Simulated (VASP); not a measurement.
Wanted: the native input for a VASP 6.6.1 run.

```yaml
Task: single point
Functional: PBE
Potentials_or_basis: VASP PAW PBE potentials, release 64 (Zn, Cu)
Cutoff: 520 eV
k_mesh: 16 × 16 × 16
Occupations: gaussian, width 0.15 eV
Spin: no spin polarisation
Dipole_correction: no
Further_INCAR_settings: ALGO = Fast; EDIFF = 1e-07; NBANDS = 18
```

The structure of ZnCu lies in POSCAR:

```
ZnCu
1.0
    2.7977500000      0.0000000000      0.0000000000
    0.0000000000      2.7977500000      0.0000000000
    0.0000000000      0.0000000000      3.0186250000
Zn Cu
1 1
Direct
    0.5000000000      0.5000000000      0.5000000000
    0.0000000000      0.0000000000      0.0000000000
```

This cell differs from its parent crystal: strain -0.050 along x and y, +0.025 along z.

The input as run:

INCAR

```
PREC = Accurate
ENCUT = 520
EDIFF = 1E-7
ISMEAR = 0
SIGMA = 0.15
LREAL = F
LASPH = T
NELM = 80
ALGO = Fast
ISIF = 2
LWAVE = F
LCHARG = F
GGA = PE
NBANDS = 18
```

KPOINTS

```
regular mesh
0
Gamma
  16 16 16
```

Potentials or basis: VASP PAW PBE potentials, release 64 (Zn, Cu).

Run with:

```console
$ cat potpaw_PBE.64/Zn/POTCAR potpaw_PBE.64/Cu/POTCAR > POTCAR
$ mpirun -np 1 vasp_std > vasp.out
```

It gave:

```json
{
 "Pressure": "14.9 GPa",
 "Band gap on the k mesh": "zero (an odd number of electrons rules out a gap without spin polarisation)"
}
```

Caveat: the cell differs from its parent crystal (strain -0.050 along x and y, +0.025 along z); the cell stands under pressure.

Wall time 8.1 min on 1 thread of AMD EPYC 7571, with other jobs on the host, peak memory 0.25 GiB.
